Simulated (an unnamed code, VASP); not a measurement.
## GaN in VASP and in the unnamed code

```
Ga N
1.0
     3.16658    0.00000    0.00000
    -1.58329    2.74234    0.00000
     0.00000    0.00000    5.15935
Ga N
2 2
Direct
  0.33333 0.66667 0.99922
  0.66667 0.33333 0.49922
  0.33333 0.66667 0.37578
  0.66667 0.33333 0.87578
```

Change from the starting cell: volume scaled by 0.985, atoms relaxed by PAW.

Alike in both runs: functional PBEsol; k mesh 6 × 6 × 4; no spin polarisation.

The unnamed code relaxed the structure, and its values are those at the end. VASP's run is a single point on that final structure, the one shown.

|  | VASP | unnamed code |
| --- | --- | --- |
| version | VASP 6.6.1 | unnamed code |
| potentials or method | VASP PAW PBE potentials, release 64 (Ga_d, N) | PAW with the unnamed code's default frozen-core files, scalar-relativistic |
| plane-wave cutoff (eV) | 600 | 420 |
| occupations | gaussian, width 0.01 eV | fixed |
| valence electrons in the cell | 36 | 36 |

|  | VASP | unnamed code | unnamed code less VASP |
| --- | --- | --- | --- |
| gap on the k mesh at the Fermi level (eV) | 1.99 | 1.97 | -0.020 |
| pressure (GPa) | 2.6 | 2.9 | +0.36 |

VASP's potentials were made for PBE, not for PBEsol. The unnamed code's warnings: stress scf threshold loose.

Time and hardware:

|  | VASP | unnamed code |
| --- | --- | --- |
| wall time | not given | 4.9 s |
| run on | 1 core | 1 thread |
| processor | Intel Xeon 8259CL | Intel Xeon Platinum 8259CL (Skylake/Cascade Lake) |
| launch command | `mpirun -np 1 vasp_std > vasp.out` | `dft run input.yaml --threads 1 --pin off --max-ram 3072MiB --backend cpu --events-out ev --progress --plain --runs-dir out` |

Each time is that of a single run on a shared host, so it is rough. The unnamed code's time covers its whole relaxation, of 3 steps. The unnamed code was a development build. These times show the scale of the cost.
